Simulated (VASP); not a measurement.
# BeTe (R3m) in VASP: single point with HSE06

Aim: the single point of BeTe with HSE06.

Everything below comes from runs of VASP 6.6.1. Logs are shortened: lines on timing, memory, paths and dates and some standing lists are left out, and cuts for length are marked.

### Step 1. The cell of the first run

The structure is trigonal, space group R3m (No. 160). The conventional cell has a = 3.980 Å, b = 3.980 Å, c = 9.819 Å, α = 90.00°, β = 90.00°, γ = 120.00°. Be (site symmetry 3m) has 4 Te at 2.44 to 2.45 Å within 3.2 Å. Within 3.2 Å of Te (site symmetry 3m) lie 4 Be at 2.44 to 2.45 Å.

### Step 2. Single point, HSE06 (epitaxial 111 strain -0.5%)

File POSCAR:

```
BeTe
1.0
    0.0133992450      2.8278797543      2.8278797543
    2.8278797543      0.0133992450      2.8278797543
    2.8278797543      2.8278797543      0.0133992450
Be Te
1 1
Direct
    0.0002644529      0.0002644529      0.0002644529
    0.2497355471      0.2497355471      0.2497355471
```

File INCAR.step1:

```
SYSTEM = BeTe
ALGO     = Normal         ! electronic algorithm
EDIFF    = 1E-5           ! SCF threshold, eV
ENCUT    = 520            ! plane-wave cutoff, eV
GGA      = PE             ! functional
ISIF     = 2              ! what is computed and relaxed
ISMEAR   = 0              ! smearing method
LASPH    = .True.         ! aspherical terms in the spheres
LCHARG   = .False.        ! write CHGCAR
LREAL    = .False.        ! projectors in reciprocal space
LWAVE    = .True.         ! write WAVECAR
NBANDS   = 11             ! bands
NELM     = 60             ! most SCF steps
PREC     = Accurate       ! precision mode
SIGMA    = 0.01           ! smearing width, eV
```

File INCAR.step2:

```
SYSTEM = BeTe
ALGO     = Normal         ! electronic algorithm
EDIFF    = 1E-6           ! SCF threshold, eV
ENCUT    = 520            ! plane-wave cutoff, eV
GGA      = PE             ! functional
HFSCREEN = 0.2079         ! screening, 1/A
ISIF     = 2              ! what is computed and relaxed
ISMEAR   = 0              ! smearing method
ISTART   = 1            
LASPH    = .True.         ! aspherical terms in the spheres
LCHARG   = .False.        ! write CHGCAR
LHFCALC  = .True.         ! exact exchange
LREAL    = .False.        ! projectors in reciprocal space
LWAVE    = .False.        ! write WAVECAR
NBANDS   = 11             ! bands
NELM     = 60             ! most SCF steps
PREC     = Accurate       ! precision mode
PRECFOCK = Normal       
SIGMA    = 0.01           ! smearing width, eV
```

File KPOINTS:

```
k-points
0
Gamma
  6 6 6
  0 0 0
```

Potentials or basis: VASP PAW PBE potentials, release 64 (Be, Te).

Launch:

```bash
$ cat potpaw_PBE.64/Be/POTCAR potpaw_PBE.64/Te/POTCAR > POTCAR
$ cp INCAR.step1 INCAR
$ mpirun -np 1 vasp_std > vasp.out
$ cp INCAR.step2 INCAR
$ mpirun -np 1 vasp_std > vasp.out
```

OUTCAR:

```text
SYSTEM = BeTe
   EDIFF = 1E-6
   ENCUT = 520
   GGA = PE
   HFSCREEN = 0.2079
   ISIF = 2
   ISMEAR = 0
   ISTART = 1
   LASPH = .True.
   LHFCALC = .True.
   LREAL = .False.
   NELM = 60
   PREC = Accurate
   PRECFOCK = Normal

 ion  position               nearest neighbor table
   1  0.000  0.000  0.000-   2 2.44   2 2.44   2 2.44   2 2.45
   2  0.250  0.250  0.250-   1 2.44   1 2.44   1 2.44   1 2.45

  LATTYP: Found a trigonal (rhomboedric) cell.
 ALAT       =     3.9992483480
 COS(alpha) =     0.5047325996

  Lattice vectors:

 A1 = (   0.0133992450,   2.8278797543,   2.8278797543)
 A2 = (   2.8278797543,   0.0133992450,   2.8278797543)
 A3 = (   2.8278797543,   2.8278797543,   0.0133992450)

Analysis of symmetry for initial positions (statically):
=====================================================================
 Subroutine PRICEL returns:
 Original cell was already a primitive cell.

 Routine SETGRP: Setting up the symmetry group for a
 trigonal (rhombohedral) supercell.

 Subroutine GETGRP returns: Found  6 space group operations
 (whereof  6 operations were pure point group operations)
 out of a pool of 12 trial point group operations.

The static configuration has the point symmetry C_3v.

Analysis of symmetry for dynamics (positions and initial velocities):
=====================================================================
 Subroutine PRICEL returns:
 Original cell was already a primitive cell.

 Routine SETGRP: Setting up the symmetry group for a
 trigonal (rhombohedral) supercell.

 Subroutine GETGRP returns: Found  6 space group operations
 (whereof  6 operations were pure point group operations)
 out of a pool of 12 trial point group operations.

The dynamic configuration has the point symmetry C_3v.

 Subroutine INISYM returns: Found  6 space group operations
 (whereof  6 operations are pure point group operations),
 and found     1 'primitive' translations

----------------------------------------------------------------------------------------

                                     Primitive cell

  volume of cell :      44.9071

  direct lattice vectors                    reciprocal lattice vectors
     0.013399245  2.827879754  2.827879754    -0.178072566  0.177232790  0.177232790
     2.827879754  0.013399245  2.827879754     0.177232790 -0.178072566  0.177232790
     2.827879754  2.827879754  0.013399245     0.177232790  0.177232790 -0.178072566

  length of vectors
     3.999248348  3.999248348  3.999248348     0.307461807  0.307461807  0.307461807

  position of ions in fractional coordinates (direct lattice)
     0.000264453  0.000264453  0.000264453
     0.249735547  0.249735547  0.249735547

  ion indices of the primitive-cell ions
   primitive index   ion index
                 1           1
                 2           2

----------------------------------------------------------------------------------------

 KPOINTS: k-points

Automatic generation of k-mesh.
 Grid dimensions read from file:
 generate k-points for:    6    6    6

 Generating k-lattice:

  Cartesian coordinates                     Fractional coordinates (reciprocal lattice)
    -0.029678761  0.029538798  0.029538798     0.166666667  0.000000000  0.000000000
     0.029538798 -0.029678761  0.029538798     0.000000000  0.166666667  0.000000000
     0.029538798  0.029538798 -0.029678761     0.000000000  0.000000000  0.166666667

  Length of vectors
     0.051243634  0.051243634  0.051243634

  Shift w.r.t. Gamma in fractional coordinates (k-lattice)
     0.000000000  0.000000000  0.000000000

 Subroutine IBZKPT returns following result:
 ===========================================

 Found     32 irreducible k-points:

 Following reciprocal coordinates:
            Coordinates               Weight
  0.000000  0.000000  0.000000      1.000000
  0.166667  0.000000 -0.000000      6.000000
  0.333333  0.000000  0.000000      6.000000
  0.500000  0.000000  0.000000      3.000000
  0.166667  0.166667  0.000000      6.000000
  0.333333  0.166667  0.000000     12.000000
[... 16 lines left out ...]
  0.500000  0.500000  0.166667      6.000000
 -0.333333  0.500000  0.166667     12.000000
 [... further k-points ...]
   k-points           NKPTS =     32   k-points in BZ     NKDIM =    216   number of bands    NBANDS=     11
   number of dos      NEDOS =    301   number of ions     NIONS =      2
   total plane-waves  NPLWV =  27000
   dimension x,y,z NGX =    30 NGY =   30 NGZ =   30
   dimension x,y,z NGXF=    60 NGYF=   60 NGZF=   60
   ions per type =               1   1
   NGX,Y,Z   is equivalent  to a cutoff of  12.47, 12.47, 12.47 a.u.
   NGXF,Y,Z  is equivalent  to a cutoff of  24.94, 24.94, 24.94 a.u.
 SYSTEM =  BeTe
   PREC   = accura    normal or accurate (medium, high low for compatibility)
   ISTART =      1    job   : 0-new  1-cont  2-samecut
   ICHARG =      0    charge: 1-file 2-atom 10-const
   ISPIN  =      1    spin polarized calculation?
   LNONCOLLINEAR =      F non collinear calculations
   LSORBIT =      F    spin-orbit coupling
   LASPH  =      T    aspherical Exc in radial PAW
   ENCUT  =  520.0 eV  38.22 Ry    6.18 a.u.   7.44  7.44  7.44*2*pi/ulx,y,z
   NELM   =     60;   NELMIN=  2; NELMDL=  0     # of ELM steps
   EDIFF  = 0.1E-05   stopping-criterion for ELM
   LREAL  =      F    real-space projection
   EDIFFG = 0.1E-04   stopping-criterion for IOM
   NSW    =      0    number of steps for IOM
   IBRION =     -1    ionic relax: 0-MD 1-quasi-New 2-CG
   NFREE  =      0    steps in history (QN), initial steepest desc. (CG)
   ISIF   =      2    stress and relaxation
   ISYM   =      3    0-nonsym 1-usesym 2-fastsym
   POTIM  = 0.5000    time-step for ionic-motion
   TEBEG  =    0.0;   TEEND  =   0.0 temperature during run
   PSTRESS=    0.0 pullay stress
   NELECT =       8.0000    total number of electrons
   NUPDOWN=      -1.0000    fix difference up-down
   EMIN   =  10.00;   EMAX   =-10.00  energy-range for DOS
   EFERMI =   0.00;   METHOD = LEGACY
   ISMEAR =     0;   SIGMA  =   0.01  broadening in eV -4-tet -1-fermi 0-gaus
   EFERMI_NEDOS =   21; number of points for ismear=-14 and -15
   IALGO  =     38    algorithm
   IMIX   =      1    mixing-type and parameters
     AMIX     =   0.40;   BMIX     =  1.00
     AMIX_MAG =   1.60;   BMIX_MAG =  1.00
  volume/ion in A,a.u.               =      22.45       151.52
  Fermi-wavevector in a.u.,A,eV,Ry     =   0.921156  1.740732 11.544926  0.848528
  Thomas-Fermi vector in A             =   2.046541
   LORBIT       =      0    0 simple, 1 ext, 2 COOP (PROOUT), +10 PAW based schemes
   GGA     = PE    functional components
   LHFCALC =     T    Hartree Fock is set to
   PRECFOCK=normal    Normal, Fast or Accurate (Low or Medium for compatibility)
   ENCUT4O =  -1.0   cutoff for four orbital integrals eV
   NKREDX  =     1    reduce k-point grid by
   NKREDY  =     1    reduce k-point grid by
   NKREDZ  =     1    reduce k-point grid by
   AEXX    =    0.2500 exact exchange contribution
   HFSCREEN=    0.2079 screening length (either q_TF or 0.3 A-1)
   HFSCREENC=   0.2079 screening length for correlation (either q_TF or 0.3 A-1)
   ENCUTFOCK=  -1.0 apply spherical cutoff to Coloumb kernel
   IVDW    =     0    specifies the selected vdW correction
   LEPSILON=     F    determine dielectric tensor
   LRPA    =     F    only Hartree local field effects (RPA)
 non-spin polarized calculation
 Gauss-broadening in eV      SIGMA  =   0.01
  energy-cutoff  :      520.00
  volume of cell :       44.91
 maximum number of plane-waves:      1243
 NGX is ok and might be reduce to    30
  NGX = 24; NGY = 24; NGZ = 24

 number of electron       8.0000000 magnetization

 Free energy of the ion-electron system (eV)
  ---------------------------------------------------
  ext. energy  EPLUGINS =         0.00000000
  ---------------------------------------------------
  free energy    TOTEN  =        -8.75191273 eV

  energy without entropy =       -8.75191273  energy(sigma->0) =       -8.75191273

 E-fermi :   4.6443     XC(G=0):  -7.5484

 val. band max:        4.5749859070   @ k =   0.0000   0.0000   0.0000
 cond. band min:       7.2064916360   @ k =   0.5000   0.5000  -0.0000
 fundamental gap:      2.6315057290
 Fermi energy:         4.6443050015

 k-point     1 :       0.0000    0.0000    0.0000
  band No.  band energies     occupation
      1      -8.8538      2.00000
      2       4.5180      2.00000
      3       4.5750      2.00000
      4       4.5750      2.00000
      5       8.9540      0.00000
      6       9.0570      0.00000
      7       9.0570      0.00000
      8       9.1338      0.00000
      9      13.9128      0.00000
     10      15.8334      0.00000
     11      15.8334      0.00000

 k-point     2 :       0.1667    0.0000   -0.0000
  band No.  band energies     occupation
      1      -8.5657      2.00000
      2       2.4418      2.00000
      3       4.1317      2.00000
      4       4.1729      2.00000
      5       8.7934      0.00000
      6       9.5690      0.00000
      7       9.6296      0.00000
      8      11.2511      0.00000
      9      14.5498      0.00000
     10      14.6033      0.00000
     11      14.6472      0.00000

 k-point     3 :       0.3333    0.0000    0.0000
  band No.  band energies     occupation
      1      -7.8406      2.00000
      2      -0.2875      2.00000
      3       3.5514      2.00000
      4       3.5786      2.00000
      5       8.4745      0.00000
      6      10.0480      0.00000
      7      10.0912      0.00000
      8      13.3877      0.00000
      9      14.9167      0.00000
     10      15.1740      0.00000
     11      15.2658      0.00000
[... 267 lines left out ...]
 k-point    23 :       0.5000    0.5000    0.1667
  band No.  band energies     occupation
      1      -6.9788      2.00000
      2      -0.6751      2.00000
      3       1.1149      2.00000
      4       2.0519      2.00000
      5       7.8427      0.00000
      6       9.3765      0.00000
      7      13.7231      0.00000
      8      13.8578      0.00000
      9      16.5285      0.00000
     10      17.7996      0.00000
     11      18.3802      0.00000

 k-point    24 :      -0.3333    0.5000    0.1667
  band No.  band energies     occupation
      1      -6.7704      2.00000
      2      -0.7046      2.00000
      3       0.9044      2.00000
      4       1.2533      2.00000
      5       9.0383      0.00000
      6       9.6647      0.00000
      7      12.9344      0.00000
      8      13.2838      0.00000
      9      16.7465      0.00000
     10      17.5937      0.00000
     11      18.6426      0.00000

 [... further k-points ...]

------------------------ aborting loop because EDIFF is reached ----------------------------------------

  FORCE on cell =-STRESS in cart. coord.  units (eV):
  Direction    XX          YY          ZZ          XY          YZ          ZX
  --------------------------------------------------------------------------------------
  -------------------------------------------------------------------------------------
  Total       -0.1351530     -0.1351530     -0.1351530     -0.0702561     -0.0702561     -0.0702561
  in kB       -4.8219312     -4.8219312     -4.8219312     -2.5065683     -2.5065683     -2.5065683
  external PRESSURE =      -4.8219312 kB  Pullay stress =       0.0000000 kB

 VOLUME and BASIS-vectors are now :
 -----------------------------------------------------------------------------
  energy-cutoff  :      520.00
  volume of cell :       44.91
      direct lattice vectors                 reciprocal lattice vectors
     0.013399245  2.827879754  2.827879754    -0.178072566  0.177232790  0.177232790
     2.827879754  0.013399245  2.827879754     0.177232790 -0.178072566  0.177232790
     2.827879754  2.827879754  0.013399245     0.177232790  0.177232790 -0.178072566

 POSITION                                       TOTAL-FORCE (eV/Angst)
 -----------------------------------------------------------------------------------
      0.00150      0.00150      0.00150        -0.000300     -0.000300     -0.000300
      1.41579      1.41579      1.41579         0.000300      0.000300      0.000300
 -----------------------------------------------------------------------------------
    total drift:                               -0.000029     -0.000030     -0.000030

  FREE ENERGIE OF THE ION-ELECTRON SYSTEM (eV)
  ---------------------------------------------------
  free  energy   TOTEN  =        -8.7519127349 eV

  energy  without entropy=       -8.7519127349  energy(sigma->0) =       -8.75191273
```

Run time: 14 min. Hardware: 1 thread of Intel Xeon Platinum 8488C (Sapphire Rapids), shared host; peak memory 0.3 GiB.

What came out:

| Item | Value |
| --- | --- |
| Free energy | -8.7519 eV |
| Pressure | -0.5 GPa |
| Band gap on the k mesh | 2.63 eV (least direct gap 4.38 eV) |

Caveat: the cell differs from its parent crystal (epitaxial 111 strain -0.5%); the PAW data sets were made with another functional, which shifts forces and pressure a little; spin-orbit coupling is left out, which moves the levels of the heavy elements.
